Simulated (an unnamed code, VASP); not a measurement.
## One calculation of Al2As3, two programs

The input INCAR:

```
SYSTEM = Al2As3
  PREC = Accurate
  ENCUT = 600
  EDIFF = 1E-7
  ISMEAR = 0
  SIGMA = 0.1
  LREAL = .False.
  LASPH = .True.
  NELM = 100
  ALGO = Normal
  ISIF = 3
  LWAVE = .False.
  LCHARG = .False.
  GGA = PE
  IBRION = 2
  NSW = 100
  EDIFFG = -0.01
```

File KPOINTS:

```
regular mesh
0
Gamma
  12 12 6
  0 0 0
```

The input POSCAR:

```
Al2As3
1.0
    3.7304899723      0.0000000000      0.0000000000
   -1.8652449861      3.2306990846      0.0000000000
    0.0000000000      0.0000000000      8.0495397022
Al As
2 3
Direct
    0.3333333333      0.6666666667      0.1891738801
    0.6666666667      0.3333333333      0.8108261199
    0.0000000000      0.0000000000      0.0000000000
    0.3333333333      0.6666666667      0.6147857009
    0.6666666667      0.3333333333      0.3852142991
```

Input for the unnamed code:

```yaml
crystal:
  lattice:
    - [3.7304899723, 0.0, 0.0]
    - [-1.8652449861, 3.2306990846, 0.0]
    - [0.0, 0.0, 8.0495397022]
  atoms:
    - { symbol: Al, position: [0.3333333333, 0.6666666667, 0.1891738801] }
    - { symbol: Al, position: [0.6666666667, 0.3333333333, 0.8108261199] }
    - { symbol: As, position: [0.0, 0.0, 0.0] }
    - { symbol: As, position: [0.3333333333, 0.6666666667, 0.6147857009] }
    - { symbol: As, position: [0.6666666667, 0.3333333333, 0.3852142991] }
basis:
  ecutwfc: 420
kpoints:
  mp_grid: { grid: [12, 12, 6] }
hamiltonian:
  xc: pbe
scf:
  occupations: { method: gaussian, width: 0.1 }
output:
  forces: true
  stress: true
  eigenvalues: true
relax:
  adjacent_minimum: "off"
  f_tol: 0.01
  max_steps: 80
  cell: { stress_tol: 0.05 }
```

Alike in both runs: task relaxation of cell and atoms; functional PBE; k mesh 12 × 12 × 6; occupations gaussian, width 0.1 eV; no spin polarisation.

```csv
,VASP,unnamed code
version,VASP 6.6.1,unnamed code
potentials or method,"VASP PAW PBE potentials, release 64 (Al, As)","scalar-relativistic, plane waves, PAW"
plane-wave cutoff (eV),600,420
valence electrons in the cell,21,51
```

```tsv
	VASP	unnamed code	unnamed code less VASP
gap on the k mesh at the Fermi level, each at its own relaxed structure (eV)	none	none	-
relaxed volume (Å³/atom)	19.32	19.28	-0.037
relaxed length of the cell vector where the two differ most in proportion (Å)	8.217	8.208	-0.0086
```

A gap of «none» marks a metal or a gap that the smearing closes. VASP's potentials hold 21 valence electrons a cell and the unnamed code's 51, so a difference there can come from the potentials and not from the codes.

Cost of the runs:

- unnamed code: 80 s of wall time on 1 thread of an Intel Xeon 6975P-C (Granite Rapids), started by `dft run input.yaml --threads 1 --pin off --max-ram 2560MiB --backend cpu --events-out ev --progress --plain --runs-dir out`.

Each time is that of a single run on a shared host, so it is rough. The unnamed code's time covers its whole relaxation, of 8 steps. The unnamed code was a development build.
